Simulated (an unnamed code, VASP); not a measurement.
MgO in VASP and in the unnamed code

```xyz
2
Lattice="0.0000 2.0595 2.0931 2.0595 0.0000 2.0931 2.0595 2.0595 0.0000" Properties=species:S:1:pos:R:3 pbc="T T T"
Mg    0.0000    0.0000    0.0000
O     2.0595    2.0595    2.0931
```

Change from the starting cell: strained cell.

Alike in both runs: functional LDA; k mesh 8 × 8 × 8; occupations gaussian, width 0.02 eV; no spin polarisation.

The unnamed code relaxed the structure, and its values are those at the end. VASP's run is a single point on that final structure, the one shown.

```csv
,VASP,unnamed code
version,VASP 6.6.1,unnamed code
potentials or method,"VASP PAW LDA potentials, release 64 (Mg, O), cutoff 600 eV","scalar-relativistic, plane waves, PAW"
valence electrons in the cell,8,16
```

```csv
,VASP,unnamed code,unnamed code less VASP
gap on the k mesh at the Fermi level (eV),5.15,5.15,+0.003
least direct gap on the mesh (eV),5.15,5.15,+0.003
pressure (GPa),0.4,2.6,+2.14
```

LDA's correlation is that of Perdew and Zunger in VASP and of Perdew and Wang (1992) in the unnamed code. VASP's potentials hold 8 valence electrons a cell and the unnamed code's 16, so a difference there can come from the potentials and not from the codes. The unnamed code's warnings: stress scf threshold loose.

How long it took:

|  | VASP | unnamed code |
| --- | --- | --- |
| wall time | not given | 0.43 s |
| run on | 1 core | 4 threads |
| processor | Intel Xeon 8259CL | Arm Neoverse V1 |
| launch command | `mpirun -np 1 vasp_std > vasp.out` | `dft run input.yaml --threads 4 --pin off --max-ram 10240MiB --backend cpu --events-out ev --progress --plain --runs-dir out` |

Each run was timed once on a shared host, so it is rough. The unnamed code's time covers its whole relaxation. The unnamed code was a development build.
